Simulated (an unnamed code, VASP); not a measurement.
## GaCo: VASP beside the unnamed code

File INCAR:

```
PREC = Accurate ; ENCUT = 520
EDIFF = 1E-7 ; ISMEAR = -1
SIGMA = 0.1 ; LREAL = F
LASPH = T ; NELM = 150
ALGO = Normal ; ISIF = 2
LWAVE = F ; LCHARG = F
ISPIN = 2 ; MAGMOM = 0 0 3 -3
LORBIT = 11 ; LMAXMIX = 4
GGA = PE ; NBANDS = 34
```

KPOINTS

```
Automatic mesh
0
Gamma
  12 6 12
```

File POSCAR:

```
GaCo
1.0
    2.8780000000      0.0000000000      0.0000000000
    0.0000000000      5.7560000000      0.0000000000
    0.0000000000      0.0000000000      2.8780000000
Ga Co
2 2
Direct
    0.5000000000      0.2500000000      0.5000000000
    0.5000000000      0.7500000000      0.5000000000
    0.0000000000      0.0000000000      0.0000000000
    0.0000000000      0.5000000000      0.0000000000
```

Input for the unnamed code:

```yaml
crystal:
  lattice:
    - [2.878, 0.0, 0.0]
    - [0.0, 5.756, 0.0]
    - [0.0, 0.0, 2.878]
  atoms:
    - { symbol: Ga, position: [0.5, 0.25, 0.5] }
    - { symbol: Co, position: [0.0, 0.0, 0.0], spin: 3.0 }
    - { symbol: Ga, position: [0.5, 0.75, 0.5] }
    - { symbol: Co, position: [0.0, 0.5, 0.0], spin: -3.0 }
kpoints:
  mp_grid:
    grid: [12, 6, 12]
hamiltonian:
  xc: pbe
  pseudopotentials:
    kind: paw
magnetization:
  spin_polarized: true
scf:
  convergence:
    dr2_threshold: 1.0e-09
  occupations:
    method: fermi_dirac
output:
  eigenvalues: true
```

Alike in both runs: task single point; functional PBE; k mesh 12 × 6 × 12; collinear spin.

```csv
,VASP,unnamed code
version,VASP 6.6.1,unnamed code
potentials or method,"VASP PAW PBE potentials, release 64 (Ga_d, Co), cutoff 520 eV","plane waves, PAW"
occupations,"fermi-dirac, width 0.1 eV",fermi-dirac
valence electrons in the cell,44,60
```

|  | VASP | unnamed code | unnamed code less VASP |
| --- | --- | --- | --- |
| gap on the k mesh at the Fermi level (eV) | none | none | - |
| net moment per atom (μB) | 0.00 | 0.00 | 0.000 |
| size of the moment on the site where the two differ most (μB) | 0.18 | 0.22 | +0.042 |

Site moments also hang on the region over which each program counts them. A gap of «none» marks a metal or a gap that the smearing closes. VASP's potentials hold 44 valence electrons a cell and the unnamed code's 60, so a difference there can come from the potentials and not from the codes. The unnamed code's warnings: seeded moment not kept.
